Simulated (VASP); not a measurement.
Set up this calculation in VASP 6.6.1, as the native input.

```yaml
Task: single point
Functional: PBE
Potentials_or_basis: VASP PAW PBE potentials, release 64 (Al, N)
Cutoff: 520 eV
k_mesh: 4 × 4 × 1
Occupations: gaussian, width 0.1 eV
Spin: no spin polarisation
Dipole_correction: yes
Further_INCAR_settings: ALGO = Normal; EDIFF = 1e-06; NBANDS = 22; NELMDL = -8
```

The structure of Al4N3 lies in POSCAR:

```
Al4N3
1.0
    3.5515652600     -3.5515652600      0.0000000000
    3.5515652600      3.5515652600      0.0000000000
    0.0000000000      0.0000000000     19.0000000000
Al N
4 3
Direct
    0.7500000000      0.2500000000      0.4680064600
    0.2500000000      0.7500000000      0.4680064600
    0.2500000000      0.2500000000      0.5319935400
    0.7500000000      0.7500000000      0.5319935400
    0.7500000000      0.2500000000      0.3712713800
    0.2500000000      0.2500000000      0.6287286200
    0.7500000000      0.7500000000      0.6287286200
```

One way to write it, as run:

INCAR

```
  PREC = Accurate
  ENCUT = 520
  EDIFF = 1E-6
  ISMEAR = 0
  SIGMA = 0.1
  LREAL = F
  LASPH = T
  NELM = 120
  ALGO = Normal
  ISIF = 2
  LWAVE = F
  LCHARG = T
  LDIPOL = T
  IDIPOL = 3
  DIPOL = 0.5 0.5 0.518
  GGA = PE
  LELF = T
  LVHAR = T
  LVACPOTAV = T
  NBANDS = 22
  GGA_COMPAT = F
  NELMDL = -8
```

KPOINTS

```
Automatic mesh
0
Gamma
  4 4 1
```

Potentials or basis: VASP PAW PBE potentials, release 64 (Al, N).

Launch:

```console
$ cat potpaw_PBE.64/Al/POTCAR potpaw_PBE.64/N/POTCAR > POTCAR
$ mpirun -np 1 vasp_std > vasp.out
```

It gave:

The largest force is 1.377 eV/Å.

Wall time 2.5 min on 1 thread of Intel(R) Xeon(R) 6975P-C (Granite Rapids), on a shared host, peak memory 0.53 GiB.
